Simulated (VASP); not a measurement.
# AlAs in VASP: single point with PBE

Aim: the single point of AlAs with PBE.

All numbers are computed with VASP 6.6.1; they aren't measurements. Logs are shortened: lines on timing, memory, paths and dates and some standing lists are left out, and cuts for length are marked.

**1. The cell of the first run**

The cell holds a slab with vacuum, 18 atoms: a = 4.050 Å, b = 5.728 Å, c = 36.690 Å, α = 90.00°, β = 90.00°, γ = 90.00°.

**2. Single point, PBE**

INCAR reads:

```
SYSTEM = AlAs
PREC = Accurate
ENCUT = 400
EDIFF = 1E-6
ISMEAR = 0
SIGMA = 0.05
LREAL = .FALSE.
LASPH = .TRUE.
NELM = 120
ALGO = Normal
ISIF = 2
LWAVE = .FALSE.
LCHARG = .FALSE.
LDIPOL = .TRUE.
IDIPOL = 3
DIPOL = 0.5 0.5 0.390
GGA = PE
NBANDS = 51
GGA_COMPAT = .FALSE.
NELMDL = -8
```

KPOINTS reads:

```
regular mesh
0
G
  8 6 1
  0 0 0
```

POSCAR reads:

```
AlAs
1.0
    4.0501042478      0.0000000000      0.0000000000
    0.0000000000      5.7277123807      0.0000000000
    0.0000000000      0.0000000000     36.6895886992
Al As
9 9
Direct
    0.0000000000      0.1882405249      0.1823227030
    0.5000000000      0.6051523913      0.2209287890
    0.0000000000      0.1110810720      0.2793703771
    0.5000000000      0.6100349517      0.3336271719
    0.0000000000      0.1112504343      0.3891983679
    0.5000000000      0.6107337120      0.4444377200
    1.0000000000      0.1115962619      0.4991527763
    0.5000000000      0.6122374749      0.5548912350
    0.0000000000      0.0612392685      0.6134203997
    0.5000000000      0.3897462278      0.1622476922
    0.0000000000      0.8567247320      0.2242440983
    0.5000000000      0.3633980738      0.2781043061
    0.0000000000      0.8601630445      0.3343461858
    0.5000000000      0.3611240549      0.3892280445
    1.0000000000      0.8604879203      0.4443492967
    0.5000000000      0.3604489821      0.4999533098
    0.0000000000      0.8611210945      0.5541960092
    0.5000000000      0.3910380852      0.6140837079
```

Potentials or basis: VASP PAW PBE potentials, release 64 (Al, As).

Run with:

```bash
cat potpaw_PBE.64/Al/POTCAR potpaw_PBE.64/As/POTCAR > POTCAR
mpirun -np 1 vasp_std > vasp.out
```

OUTCAR:

```text
SYSTEM = AlAs
   PREC = Accurate
   ENCUT = 400
   EDIFF = 1E-6
   ISMEAR = 0
   LREAL = .FALSE.
   LASPH = .TRUE.
   NELM = 120
   ISIF = 2
   GGA = PE
   NELMDL = -8

 ion  position               nearest neighbor table
   1  0.000  0.188  0.182-  11 2.44  10 2.44  10 2.44
   2  0.500  0.605  0.221-  10 2.48  11 2.49  11 2.49  12 2.51
   3  0.000  0.111  0.279-  13 2.48  12 2.49  12 2.49  11 2.49
   4  0.500  0.610  0.334-  12 2.48  13 2.48  13 2.48  14 2.49
   5  0.000  0.111  0.389-  13 2.47  14 2.48  14 2.48  15 2.48
   6  0.500  0.611  0.444-  14 2.48  15 2.48  15 2.48  16 2.49
   7  0.000  0.112  0.499-  15 2.47  16 2.48  16 2.48  17 2.48
   8  0.500  0.612  0.555-  17 2.48  17 2.48  16 2.48  18 2.51
   9  0.000  0.061  0.613-  17 2.46  18 2.77  18 2.77
  10  0.500  0.390  0.162-   1 2.44   1 2.44   2 2.48
  11  0.000  0.857  0.224-   1 2.44   2 2.49   2 2.49   3 2.49
  12  0.500  0.363  0.278-   4 2.48   3 2.49   3 2.49   2 2.51
  13  0.000  0.860  0.334-   5 2.47   3 2.48   4 2.48   4 2.48
  14  0.500  0.361  0.389-   6 2.48   5 2.48   5 2.48   4 2.49
  15  0.000  0.860  0.444-   7 2.47   6 2.48   6 2.48   5 2.48
  16  0.500  0.360  0.500-   7 2.48   7 2.48   8 2.48   6 2.49
  17  0.000  0.861  0.554-   9 2.46   8 2.48   8 2.48   7 2.48
  18  0.500  0.391  0.614-   8 2.51   9 2.77   9 2.77

  LATTYP: Found a simple orthorhombic cell.
 ALAT       =     4.0501042478
 B/A-ratio  =     1.4142135684
 C/A-ratio  =     9.0589245250

  Lattice vectors:

 A1 = (   4.0501042478,   0.0000000000,   0.0000000000)
 A2 = (   0.0000000000,   5.7277123807,   0.0000000000)
 A3 = (   0.0000000000,   0.0000000000,  36.6895886992)

Analysis of symmetry for initial positions (statically):
=====================================================================
 Subroutine PRICEL returns:
 Original cell was already a primitive cell.

 Routine SETGRP: Setting up the symmetry group for a
 simple orthorhombic supercell.

 Subroutine GETGRP returns: Found  2 space group operations
 (whereof  2 operations were pure point group operations)
 out of a pool of  8 trial point group operations.

The static configuration has the point symmetry C_1h.

Analysis of symmetry for dynamics (positions and initial velocities):
=====================================================================
 Subroutine PRICEL returns:
 Original cell was already a primitive cell.

 Routine SETGRP: Setting up the symmetry group for a
 simple orthorhombic supercell.

 Subroutine GETGRP returns: Found  2 space group operations
 (whereof  2 operations were pure point group operations)
 out of a pool of  8 trial point group operations.

The dynamic configuration has the point symmetry C_1h.

 Subroutine INISYM returns: Found  2 space group operations
 (whereof  2 operations are pure point group operations),
 and found     1 'primitive' translations

----------------------------------------------------------------------------------------

                                     Primitive cell

  volume of cell :     851.1189

  direct lattice vectors                    reciprocal lattice vectors
     4.050104248  0.000000000  0.000000000     0.246907225  0.000000000  0.000000000
     0.000000000  5.727712381  0.000000000     0.000000000  0.174589772  0.000000000
     0.000000000  0.000000000 36.689588699     0.000000000  0.000000000  0.027255688

  length of vectors
     4.050104248  5.727712381 36.689588699     0.246907225  0.174589772  0.027255688

  position of ions in fractional coordinates (direct lattice)
     0.000000000  0.188240525  0.182322703
     0.500000000  0.605152391  0.220928789
     0.000000000  0.111081072  0.279370377
     0.500000000  0.610034952  0.333627172
     0.000000000  0.111250434  0.389198368
     0.500000000  0.610733712  0.444437720
[... 10 lines left out ...]
     0.000000000  0.861121094  0.554196009
     0.500000000  0.391038085  0.614083708

  ion indices of the primitive-cell ions
   primitive index   ion index
                 1           1
                 2           2
                 3           3
                 4           4
                 5           5
                 6           6
[... 10 lines left out ...]
                17          17
                18          18

----------------------------------------------------------------------------------------

 KPOINTS: regular mesh

Automatic generation of k-mesh.
 Grid dimensions read from file:
 generate k-points for:    8    6    1

 Generating k-lattice:

  Cartesian coordinates                     Fractional coordinates (reciprocal lattice)
     0.030863403  0.000000000  0.000000000     0.125000000  0.000000000  0.000000000
     0.000000000  0.029098295  0.000000000     0.000000000  0.166666667  0.000000000
     0.000000000  0.000000000  0.027255688     0.000000000  0.000000000  1.000000000

  Length of vectors
     0.030863403  0.029098295  0.027255688

  Shift w.r.t. Gamma in fractional coordinates (k-lattice)
     0.000000000  0.000000000  0.000000000

 Subroutine IBZKPT returns following result:
 ===========================================

 Found     20 irreducible k-points:

 Following reciprocal coordinates:
            Coordinates               Weight
  0.000000  0.000000  0.000000      1.000000
  0.125000  0.000000  0.000000      2.000000
  0.250000  0.000000  0.000000      2.000000
  0.375000  0.000000  0.000000      2.000000
  0.500000  0.000000  0.000000      1.000000
  0.000000  0.166667  0.000000      2.000000
[... 12 lines left out ...]
  0.375000  0.500000  0.000000      2.000000
  0.500000  0.500000  0.000000      1.000000
   k-points           NKPTS =     20   k-points in BZ     NKDIM =     20   number of bands    NBANDS=     51
   number of dos      NEDOS =    301   number of ions     NIONS =     18
   total plane-waves  NPLWV = 268800
   dimension x,y,z NGX =    28 NGY =   40 NGZ =  240
   dimension x,y,z NGXF=    56 NGYF=   80 NGZF=  480
   ions per type =               9   9
   NGX,Y,Z   is equivalent  to a cutoff of  11.49, 11.61, 10.87 a.u.
   NGXF,Y,Z  is equivalent  to a cutoff of  22.99, 23.22, 21.75 a.u.
 SYSTEM =  AlAs
   PREC   = accura    normal or accurate (medium, high low for compatibility)
   ISTART =      0    job   : 0-new  1-cont  2-samecut
   ICHARG =      2    charge: 1-file 2-atom 10-const
   ISPIN  =      1    spin polarized calculation?
   LNONCOLLINEAR =      F non collinear calculations
   LSORBIT =      F    spin-orbit coupling
   LASPH  =      T    aspherical Exc in radial PAW
   ENCUT  =  400.0 eV  29.40 Ry    5.42 a.u.   6.60  9.34 59.83*2*pi/ulx,y,z
   NELM   =    120;   NELMIN=  2; NELMDL= -8     # of ELM steps
   EDIFF  = 0.1E-05   stopping-criterion for ELM
   LREAL  =      F    real-space projection
   EDIFFG = 0.1E-04   stopping-criterion for IOM
   NSW    =      0    number of steps for IOM
   IBRION =     -1    ionic relax: 0-MD 1-quasi-New 2-CG
   NFREE  =      0    steps in history (QN), initial steepest desc. (CG)
   ISIF   =      2    stress and relaxation
   ISYM   =      2    0-nonsym 1-usesym 2-fastsym
   POTIM  = 0.5000    time-step for ionic-motion
   TEBEG  =    0.0;   TEEND  =   0.0 temperature during run
   PSTRESS=    0.0 pullay stress
   NELECT =      72.0000    total number of electrons
   NUPDOWN=      -1.0000    fix difference up-down
   EMIN   =  10.00;   EMAX   =-10.00  energy-range for DOS
   EFERMI =   0.00;   METHOD = LEGACY
   ISMEAR =     0;   SIGMA  =   0.05  broadening in eV -4-tet -1-fermi 0-gaus
   EFERMI_NEDOS =   21; number of points for ismear=-14 and -15
   IALGO  =     38    algorithm
   IMIX   =      4    mixing-type and parameters
     AMIX     =   0.40;   BMIX     =  1.00
     AMIX_MAG =   1.60;   BMIX_MAG =  1.00
  volume/ion in A,a.u.               =      47.28       319.09
  Fermi-wavevector in a.u.,A,eV,Ry     =   0.718658  1.358067  7.026991  0.516469
  Thomas-Fermi vector in A             =   1.807653
   LORBIT       =      0    0 simple, 1 ext, 2 COOP (PROOUT), +10 PAW based schemes
   GGA     = PE    functional components
   LHFCALC =     F    Hartree Fock is set to
   AEXX    =    0.0000 exact exchange contribution
   IVDW    =     0    specifies the selected vdW correction
   LEPSILON=     F    determine dielectric tensor
   LRPA    =     F    only Hartree local field effects (RPA)
 non-spin polarized calculation
 Gauss-broadening in eV      SIGMA  =   0.05
  energy-cutoff  :      400.00
  volume of cell :      851.12
 maximum number of plane-waves:     15545
 NGX is ok and might be reduce to    28
   NGX = 13   NGY = 19   NGZ =119

 number of electron      72.0000009 magnetization

 dipolmoment           0.000000      0.000000     -0.009004 electrons x Angstroem

 Free energy of the ion-electron system (eV)
  ---------------------------------------------------
  ext. energy  EPLUGINS =         0.00000000
  ---------------------------------------------------
  free energy    TOTEN  =       -80.95988525 eV

  energy without entropy =      -80.95774650  energy(sigma->0) =      -80.95881587

 E-fermi :  -0.1501     XC(G=0):  -4.8853

 val. band max:       -0.2257143644   @ k =   0.0000   0.3333   0.0000
 cond. band min:      -0.1339036740   @ k =   0.0000   0.1667   0.0000
 fundamental gap:      0.0918106905
 Fermi energy:        -0.1500900095

 k-point     1 :       0.0000    0.0000    0.0000
  band No.  band energies     occupation
      1     -12.4606      2.00000
      2     -12.2451      2.00000
      3     -11.9191      2.00000
      4     -11.5038      2.00000
      5     -11.0726      2.00000
      6     -10.7918      2.00000
[... 40 lines left out ...]
     47       2.6868      0.00000
     48       3.2297      0.00000

 k-point     2 :       0.1250    0.0000    0.0000
  band No.  band energies     occupation
      1     -12.3634      2.00000
      2     -12.1504      2.00000
      3     -11.8297      2.00000
      4     -11.4238      2.00000
      5     -11.0063      2.00000
      6     -10.7479      2.00000
[... 910 lines left out ...]
 k-point    20 :       0.5000    0.5000    0.0000
  band No.  band energies     occupation
      1     -11.1959      2.00000
      2     -11.0960      2.00000
      3     -11.0931      2.00000
      4     -10.9224      2.00000
      5     -10.9052      2.00000
      6     -10.7455      2.00000
[... 40 lines left out ...]
     47       3.3554      0.00000
     48       3.4388      0.00000
 [bands above 48 left out]

------------------------ aborting loop because EDIFF is reached ----------------------------------------

 vacuum level on the upper side and lower side of the slab       (xc-potential included)        -0.174        -0.106

  FORCE on cell =-STRESS in cart. coord.  units (eV):
  Direction    XX          YY          ZZ          XY          YZ          ZX
  --------------------------------------------------------------------------------------
  -------------------------------------------------------------------------------------
  Total       -3.4490856     -4.6501361      0.5836988      0.0000000      1.9502698      0.0000000
  in kB       -6.4926847     -8.7535859      1.0987759      0.0000000      3.6712591      0.0000000
  external PRESSURE =      -4.7158316 kB  Pullay stress =       0.0000000 kB

 VOLUME and BASIS-vectors are now :
 -----------------------------------------------------------------------------
  energy-cutoff  :      400.00
  volume of cell :      851.12
      direct lattice vectors                 reciprocal lattice vectors
     4.050104248  0.000000000  0.000000000     0.246907225  0.000000000  0.000000000
     0.000000000  5.727712381  0.000000000     0.000000000  0.174589772  0.000000000
     0.000000000  0.000000000 36.689588699     0.000000000  0.000000000  0.027255688

 POSITION                                       TOTAL-FORCE (eV/Angst)
 -----------------------------------------------------------------------------------
      0.00000      1.07819      6.68934         0.000000     -0.048193     -0.011661
      2.02505      3.46614      8.10579         0.000000      0.019581      0.033588
      0.00000      0.63624     10.24998         0.000000     -0.009908      0.044865
      2.02505      3.49410     12.24064         0.000000     -0.019955      0.050459
      0.00000      0.63721     14.27953         0.000000      0.050999      0.034408
      2.02505      3.49811     16.30624         0.000000     -0.112372      0.073031
[... 10 lines left out ...]
      0.00000      4.93225     20.33322         0.000000     -0.420587      0.242272
      2.02505      2.23975     22.53048         0.000000     -1.349266      0.753999
 -----------------------------------------------------------------------------------
    total drift:                               -0.000000      0.000094      0.000113

  FREE ENERGIE OF THE ION-ELECTRON SYSTEM (eV)
  ---------------------------------------------------
  free  energy   TOTEN  =       -80.9598852489 eV

  energy  without entropy=      -80.9577464957  energy(sigma->0) =      -80.95881587

 vacuum level on the upper side and lower side of the slab         4.220         4.289
```

Run time: 32 min. Hardware: 1 thread of Oxide Virtual Turin-like, shared host; peak memory 0.77 GiB.

Results:

```yaml
Free_energy: -80.9599 eV
Largest_force: 2.422 eV/Å
Band_gap_on_the_k_mesh: zero (bands 36 and 37 overlap by 0.13 eV)
```

Forces in eV/Å, atoms in the order of the input:
```
Al   0.000 -0.048 -0.012
Al   0.000  0.020  0.034
Al   0.000 -0.010  0.045
Al   0.000 -0.020  0.050
Al   0.000  0.051  0.034
Al   0.000 -0.112  0.073
Al   0.000  0.309 -0.049
Al   0.000 -0.704  0.090
Al   0.000  2.268 -0.851
As   0.000  0.025 -0.030
As   0.000 -0.012 -0.024
As   0.000  0.010 -0.051
As   0.000 -0.009 -0.028
As   0.000  0.017 -0.086
As   0.000 -0.057  0.015
As   0.000  0.044 -0.207
As   0.000 -0.421  0.242
As   0.000 -1.349  0.754
```

The gap in the log of VASP goes by the Fermi energy; the results here count the filled bands.